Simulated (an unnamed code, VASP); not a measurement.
Two plane-wave programs on ScAl15N16

```
Sc Al N
1.0
    -3.14392   -5.44544    0.00000
     6.28785    0.00000    0.00000
     0.00000    0.00000   10.06096
Sc Al N
1 15 16
Direct
  0.16667 0.83333 0.00000
  0.16667 0.83333 0.50000
  0.16667 0.33333 0.00000
  0.16667 0.33333 0.50000
  0.66667 0.83333 0.00000
  0.66667 0.83333 0.50000
  0.66667 0.33333 0.00000
  0.66667 0.33333 0.50000
  0.33333 0.16667 0.25000
  0.33333 0.16667 0.75000
  0.33333 0.66667 0.25000
  0.33333 0.66667 0.75000
  0.83333 0.16667 0.25000
  0.83333 0.16667 0.75000
  0.83333 0.66667 0.25000
  0.83333 0.66667 0.75000
  0.16667 0.83333 0.19000
  0.16667 0.83333 0.69000
  0.16667 0.33333 0.19000
  0.16667 0.33333 0.69000
  0.66667 0.83333 0.19000
  0.66667 0.83333 0.69000
  0.66667 0.33333 0.19000
  0.66667 0.33333 0.69000
  0.33333 0.16667 0.44000
  0.33333 0.16667 0.94000
  0.33333 0.66667 0.44000
  0.33333 0.66667 0.94000
  0.83333 0.16667 0.44000
  0.83333 0.16667 0.94000
  0.83333 0.66667 0.44000
  0.83333 0.66667 0.94000
```

Alike in both runs: task relaxation of cell and atoms; functional PBEsol; k mesh 6 × 6 × 2; occupations gaussian, width 0.1 eV; no spin polarisation.

|  | VASP | unnamed code |
| --- | --- | --- |
| version | VASP 6.6.1 | unnamed code |
| potentials or method | VASP PAW PBE potentials, release 64 (Sc_sv, Al, N) | scalar-relativistic, plane waves, PAW |
| plane-wave cutoff (eV) | 600 | 420 |
| valence electrons in the cell | 136 | 136 |

The unnamed code gave:

```
gap on the k mesh at the Fermi level, each at its own relaxed structure (eV)  : 4.02
relaxed volume (Å³/atom)                                                      : 10.68
relaxed length of the cell vector where the two differ most in proportion (Å) : 10.011
```

Q: Estimate VASP's values.

A: gap on the k mesh at the Fermi level, each at its own relaxed structure (eV): 4.04; relaxed volume (Å³/atom): 10.67; relaxed length of the cell vector where the two differ most in proportion (Å): 10.000.

VASP's potentials were made for PBE, not for PBEsol.

Cost of the runs:

|  | VASP | unnamed code |
| --- | --- | --- |
| wall time | not given | 22 s |
| run on | 4 cores (one MPI rank each) | 8 threads |
| processor | virtual AMD Turin | Intel Xeon 6975P-C (Granite Rapids) |
| launch command | `mpirun -np 4 vasp_std > vasp.out` | `dft run input.yaml --threads 8 --pin off --max-ram 22528MiB --backend cpu --events-out ev --progress --plain --runs-dir out` |

Each time is that of a single run on a shared host, so it is rough. The unnamed code's time covers its whole relaxation, of 6 steps. The unnamed code was a development build. These times show the scale of the cost.
